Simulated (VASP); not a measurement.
# Sn3GeSe8 (a cell with a defect) in VASP: relaxation of the atoms with PBE

Aim: the relaxation of the atoms of Sn3GeSe8 (a cell with a defect) with PBE.

Everything below comes from runs of VASP 6.6.1. Logs are shortened: lines on timing, memory, paths and dates and some standing lists are left out, and cuts for length are marked.

**1. The cell of the first run**

The cell holds a defect, 12 atoms: a = 7.622 Å, b = 7.622 Å, c = 6.136 Å, α = 90.00°, β = 90.00°, γ = 120.00°.

**2. Relaxation of the atoms, PBE**

The input, INCAR:

```
PREC = Accurate
ENCUT = 450
EDIFF = 1E-7
ISMEAR = -1
SIGMA = 0.02
LREAL = False
LASPH = True
NELM = 120
ALGO = Normal
ISIF = 2
LWAVE = False
LCHARG = False
GGA = PE
IBRION = 2
NSW = 45
EDIFFG = -0.05
GGA_COMPAT = False
NELMIN = 4
```

The input, KPOINTS:

```
regular mesh
0
Gamma
  3 3 2
```

The input, POSCAR:

```
Sn3GeSe8
1.0
    7.6220002150      0.0000000000      0.0000000000
   -3.8110001075      6.6008458138      0.0000000000
    0.0000000000      0.0000000000      6.1360000000
Ge Se Sn
1 8 3
Direct
    0.0000000000      0.0000000000      0.0000000000
    0.1666666667      0.3333333333      0.2490000000
    0.3333333333      0.1666666667      0.7510000000
    0.1666666667      0.8333333333      0.2490000000
    0.3333333333      0.6666666667      0.7510000000
    0.6666666667      0.3333333333      0.2490000000
    0.8333333333      0.1666666667      0.7510000000
    0.6666666667      0.8333333333      0.2490000000
    0.8333333333      0.6666666667      0.7510000000
    0.0000000000      0.5000000000      0.0000000000
    0.5000000000      0.0000000000      0.0000000000
    0.5000000000      0.5000000000      0.0000000000
```

Potentials or basis: VASP PAW PBE potentials, release 64 (Ge_d, Se, Sn_d).

Started as:

```sh
cat potpaw_PBE.64/Ge_d/POTCAR potpaw_PBE.64/Se/POTCAR potpaw_PBE.64/Sn_d/POTCAR > POTCAR
mpirun -np 1 vasp_std > vasp.out
```

OUTCAR:

```text
PREC = Accurate
   ENCUT = 450
   EDIFF = 1E-7
   ISMEAR = -1
   LREAL = False
   LASPH = True
   NELM = 120
   ISIF = 2
   GGA = PE
   IBRION = 2
   NSW = 45
   EDIFFG = -0.05
   NELMIN = 4

 ion  position               nearest neighbor table
   1  0.000  0.000  0.000-   2 2.68   9 2.68   8 2.68   3 2.68   4 2.68   7 2.68
   2  0.167  0.333  0.249-   1 2.68  12 2.68  10 2.68
   3  0.333  0.167  0.751-  12 2.68   1 2.68  11 2.68
   4  0.167  0.833  0.249-  10 2.68  11 2.68   1 2.68
   5  0.333  0.667  0.751-  11 2.68  10 2.68  12 2.68
   6  0.667  0.333  0.249-  11 2.68  10 2.68  12 2.68
   7  0.833  0.167  0.751-  10 2.68  11 2.68   1 2.68
   8  0.667  0.833  0.249-  12 2.68   1 2.68  11 2.68
   9  0.833  0.667  0.751-   1 2.68  12 2.68  10 2.68
  10  0.000  0.500  0.000-   4 2.68   7 2.68   6 2.68   5 2.68   2 2.68   9 2.68
  11  0.500  0.000  0.000-   5 2.68   6 2.68   4 2.68   7 2.68   3 2.68   8 2.68
  12  0.500  0.500  0.000-   3 2.68   8 2.68   2 2.68   9 2.68   5 2.68   6 2.68

  LATTYP: Found a hexagonal cell.
 ALAT       =     7.6220002150
 C/A-ratio  =     0.8050380250

  Lattice vectors:

 A1 = (   7.6220002150,   0.0000000000,   0.0000000000)
 A2 = (  -3.8110001075,   6.6008458138,   0.0000000000)
 A3 = (   0.0000000000,   0.0000000000,   6.1360000000)

Analysis of symmetry for initial positions (statically):
=====================================================================
 Subroutine PRICEL returns:
 Original cell was already a primitive cell.

 Routine SETGRP: Setting up the symmetry group for a
 hexagonal supercell.

 Subroutine GETGRP returns: Found 12 space group operations
 (whereof 12 operations were pure point group operations)
 out of a pool of 24 trial point group operations.

The static configuration has the point symmetry D_3d.

Analysis of symmetry for dynamics (positions and initial velocities):
=====================================================================
 Subroutine PRICEL returns:
 Original cell was already a primitive cell.

 Routine SETGRP: Setting up the symmetry group for a
 hexagonal supercell.

 Subroutine GETGRP returns: Found 12 space group operations
 (whereof 12 operations were pure point group operations)
 out of a pool of 24 trial point group operations.

The dynamic configuration has the point symmetry D_3d.

 Subroutine INISYM returns: Found 12 space group operations
 (whereof 12 operations are pure point group operations),
 and found     1 'primitive' translations

----------------------------------------------------------------------------------------

                                     Primitive cell

  volume of cell :     308.7123

  direct lattice vectors                    reciprocal lattice vectors
     7.622000215  0.000000000  0.000000000     0.131199157  0.075747868  0.000000000
    -3.811000107  6.600845814  0.000000000     0.000000000  0.151495737  0.000000000
     0.000000000  0.000000000  6.136000000     0.000000000  0.000000000  0.162972621

  length of vectors
     7.622000215  7.622000215  6.136000000     0.151495737  0.151495737  0.162972621

  position of ions in fractional coordinates (direct lattice)
     0.000000000  0.000000000  0.000000000
     0.166666667  0.333333333  0.249000000
     0.333333333  0.166666667  0.751000000
     0.166666667  0.833333333  0.249000000
     0.333333333  0.666666667  0.751000000
     0.666666667  0.333333333  0.249000000
     0.833333333  0.166666667  0.751000000
     0.666666667  0.833333333  0.249000000
     0.833333333  0.666666667  0.751000000
     1.000000000  0.500000000  0.000000000
     0.500000000  0.000000000  0.000000000
     0.500000000  0.500000000  0.000000000

  ion indices of the primitive-cell ions
   primitive index   ion index
                 1           1
                 2           2
                 3           3
                 4           4
                 5           5
                 6           6
                 7           7
                 8           8
                 9           9
                10          10
                11          11
                12          12

----------------------------------------------------------------------------------------

 KPOINTS: regular mesh

Automatic generation of k-mesh.
 Grid dimensions read from file:
 generate k-points for:    3    3    2

 Generating k-lattice:

  Cartesian coordinates                     Fractional coordinates (reciprocal lattice)
     0.043733052  0.025249289  0.000000000     0.333333333 -0.000000000  0.000000000
     0.000000000  0.050498579  0.000000000     0.000000000  0.333333333  0.000000000
     0.000000000  0.000000000  0.081486310     0.000000000  0.000000000  0.500000000

  Length of vectors
     0.050498579  0.050498579  0.081486310

  Shift w.r.t. Gamma in fractional coordinates (k-lattice)
     0.000000000  0.000000000  0.000000000

 Subroutine IBZKPT returns following result:
 ===========================================

 Found      6 irreducible k-points:

 Following reciprocal coordinates:
            Coordinates               Weight
  0.000000  0.000000  0.000000      1.000000
  0.333333  0.000000  0.000000      6.000000
  0.333333  0.333333  0.000000      2.000000
  0.000000  0.000000  0.500000      1.000000
  0.333333  0.000000  0.500000      6.000000
  0.333333  0.333333  0.500000      2.000000
   k-points           NKPTS =      6   k-points in BZ     NKDIM =      6   number of bands    NBANDS=     62
   number of dos      NEDOS =    301   number of ions     NIONS =     12
   total plane-waves  NPLWV = 122472
   dimension x,y,z NGX =    54 NGY =   54 NGZ =   42
   dimension x,y,z NGXF=   108 NGYF=  108 NGZF=   84
   ions per type =               1   8   3
   NGX,Y,Z   is equivalent  to a cutoff of  11.78, 11.78, 11.38 a.u.
   NGXF,Y,Z  is equivalent  to a cutoff of  23.56, 23.56, 22.76 a.u.
 SYSTEM =  unknown system
   PREC   = accura    normal or accurate (medium, high low for compatibility)
   ISTART =      0    job   : 0-new  1-cont  2-samecut
   ICHARG =      2    charge: 1-file 2-atom 10-const
   ISPIN  =      1    spin polarized calculation?
   LNONCOLLINEAR =      F non collinear calculations
   LSORBIT =      F    spin-orbit coupling
   LASPH  =      T    aspherical Exc in radial PAW
   ENCUT  =  450.0 eV  33.07 Ry    5.75 a.u.  13.18 13.18 10.61*2*pi/ulx,y,z
   NELM   =    120;   NELMIN=  4; NELMDL= -5     # of ELM steps
   EDIFF  = 0.1E-06   stopping-criterion for ELM
   LREAL  =      F    real-space projection
   EDIFFG = -.5E-01   stopping-criterion for IOM
   NSW    =     45    number of steps for IOM
   IBRION =      2    ionic relax: 0-MD 1-quasi-New 2-CG
   NFREE  =      1    steps in history (QN), initial steepest desc. (CG)
   ISIF   =      2    stress and relaxation
   ISYM   =      2    0-nonsym 1-usesym 2-fastsym
   POTIM  = 0.5000    time-step for ionic-motion
   TEBEG  =    0.0;   TEEND  =   0.0 temperature during run
   PSTRESS=    0.0 pullay stress
   NELECT =     104.0000    total number of electrons
   NUPDOWN=      -1.0000    fix difference up-down
   EMIN   =  10.00;   EMAX   =-10.00  energy-range for DOS
   EFERMI =   0.00;   METHOD = LEGACY
   ISMEAR =    -1;   SIGMA  =   0.02  broadening in eV -4-tet -1-fermi 0-gaus
   EFERMI_NEDOS =   21; number of points for ismear=-14 and -15
   IALGO  =     38    algorithm
   IMIX   =      4    mixing-type and parameters
     AMIX     =   0.40;   BMIX     =  1.00
     AMIX_MAG =   1.60;   BMIX_MAG =  1.00
  volume/ion in A,a.u.               =      25.73       173.61
  Fermi-wavevector in a.u.,A,eV,Ry     =   1.139116  2.152617 17.654721  1.297585
  Thomas-Fermi vector in A             =   2.275820
   LORBIT       =      0    0 simple, 1 ext, 2 COOP (PROOUT), +10 PAW based schemes
   GGA     = PE    functional components
   LHFCALC =     F    Hartree Fock is set to
   AEXX    =    0.0000 exact exchange contribution
   IVDW    =     0    specifies the selected vdW correction
   LEPSILON=     F    determine dielectric tensor
   LRPA    =     F    only Hartree local field effects (RPA)
 conjugate gradient relaxation of ions
 non-spin polarized calculation
  energy-cutoff  :      450.00
  volume of cell :      308.71
 maximum number of plane-waves:      6702
 NGX is ok and might be reduce to    54

--------------------------------------- Ionic step        1  -------------------------------------------

 number of electron     104.0000014 magnetization

 Free energy of the ion-electron system (eV)
  ---------------------------------------------------
  ext. energy  EPLUGINS =         0.00000000
  ---------------------------------------------------
  free energy    TOTEN  =       -46.97435442 eV

  energy without entropy =      -46.97332075  energy(sigma->0) =      -46.97383758

------------------------ aborting loop because EDIFF is reached ----------------------------------------

  FORCE on cell =-STRESS in cart. coord.  units (eV):
  Direction    XX          YY          ZZ          XY          YZ          ZX
  --------------------------------------------------------------------------------------
  -------------------------------------------------------------------------------------
  Total        4.8810997      4.8810997      7.8008200      0.0000000     -0.0000000      0.0000000
  in kB       25.3322850     25.3322850     40.4852611      0.0000000     -0.0000000      0.0000000
  external PRESSURE =      30.3832770 kB  Pullay stress =       0.0000000 kB
[... 169 lines left out ...]
  energy  without entropy=      -47.2274155587  energy(sigma->0) =      -47.22743383

--------------------------------------- Ionic step        5  -------------------------------------------

 number of electron     103.9999996 magnetization

 Free energy of the ion-electron system (eV)
  ---------------------------------------------------
  ext. energy  EPLUGINS =         0.00000000
  ---------------------------------------------------
  free energy    TOTEN  =       -47.23183945 eV

  energy without entropy =      -47.23182863  energy(sigma->0) =      -47.23183404

 E-fermi :   3.9984     XC(G=0):  -9.4332

 val. band max:        3.7879525704   @ k =   0.3333   0.0000   0.0000
 cond. band min:       4.1659788497   @ k =   0.0000   0.0000   0.5000
 fundamental gap:      0.3780262793
 Fermi energy:         3.9983773149

 k-point     1 :       0.0000    0.0000    0.0000
  band No.  band energies     occupation
      1     -20.8795      2.00000
      2     -20.8795      2.00000
      3     -20.8621      2.00000
      4     -20.8621      2.00000
      5     -20.8596      2.00000
      6     -17.4814      2.00000
[... 418 lines left out ...]
  FREE ENERGIE OF THE ION-ELECTRON SYSTEM (eV)
  ---------------------------------------------------
  free  energy   TOTEN  =       -47.2318394456 eV

  energy  without entropy=      -47.2318286274  energy(sigma->0) =      -47.23183404

 reached required accuracy - stopping structural energy minimisation
```

Wall time 8 min (1 thread of AMD EPYC 7R13 (Zen 3), shared host); peak memory 0.36 GiB.

What came out:

| Property | Result |
| --- | --- |
| Free energy | -47.2318 eV |
| Energy gained by relaxing | 21.5 meV/atom |
| Ionic steps | 5 |
| Pressure after relaxing | 1.2 GPa |
| Largest force after relaxing | 0.049 eV/Å |
| Band gap on the k mesh | 0.38 eV |

Forces on the atoms (eV/Å):
```
Ge   0.000  0.000  0.000
Se   0.000 -0.002  0.003
Se  -0.001 -0.001 -0.003
Se  -0.001  0.001  0.003
Se   0.000  0.000  0.049
Se   0.000  0.000 -0.049
Se   0.001 -0.001 -0.003
Se   0.001  0.001  0.003
Se   0.000  0.002 -0.003
Sn   0.000  0.000  0.000
Sn   0.000  0.000  0.000
Sn   0.000  0.000  0.000
```

The path:
| step | energy change (eV) | largest force (eV/Å) | pressure (GPa) |
| --- | --- | --- | --- |
| 1 | 0.0000 | 0.8740 | 3.04 |
| 2 | -0.1685 | 0.4264 | 2.00 |
| 3 | -0.2431 | 0.1784 | 0.83 |
| 4 | -0.2531 | 0.0974 | 0.99 |
| 5 | -0.2575 | 0.0491 | 1.19 |

Final structure:
```
Ge Se Sn
1.0
     7.62200    0.00000    0.00000
    -3.81100    6.60085    0.00000
     0.00000    0.00000    6.13600
Ge Se Sn
1 8 3
Direct
  0.00000 0.00000 0.00000
  0.16004 0.32007 0.25298
  0.32007 0.16004 0.74702
  0.16004 0.83996 0.25298
  0.33333 0.66667 0.73641
  0.66667 0.33333 0.26359
  0.83996 0.16004 0.74702
  0.67993 0.83996 0.25298
  0.83996 0.67993 0.74702
  0.00000 0.50000 0.00000
  0.50000 0.00000 0.00000
  0.50000 0.50000 0.00000
```

Levels at points of the mesh, in eV from the valence-band top:
| k point | band 50 | band 51 | band 52 | band 53 | band 54 | band 55 |
| --- | --- | --- | --- | --- | --- | --- |
| (0.00, 0.00, 0.00) | -0.27 | -0.18 | -0.06 | 0.54 | 1.04 | 1.04 |
| (0.00, 0.00, 0.50) | -0.63 | -0.11 | -0.11 | 0.38 | 0.64 | 0.64 |

Caveat: the k points lie up to 0.51 Å⁻¹ apart; semilocal functionals underestimate gaps, and a narrow one can read as zero; spin-orbit coupling is left out, which moves the levels of the heavy elements; the relaxation stopped at a loose force limit of 0.05 eV/Å, so its end isn't a converged minimum.
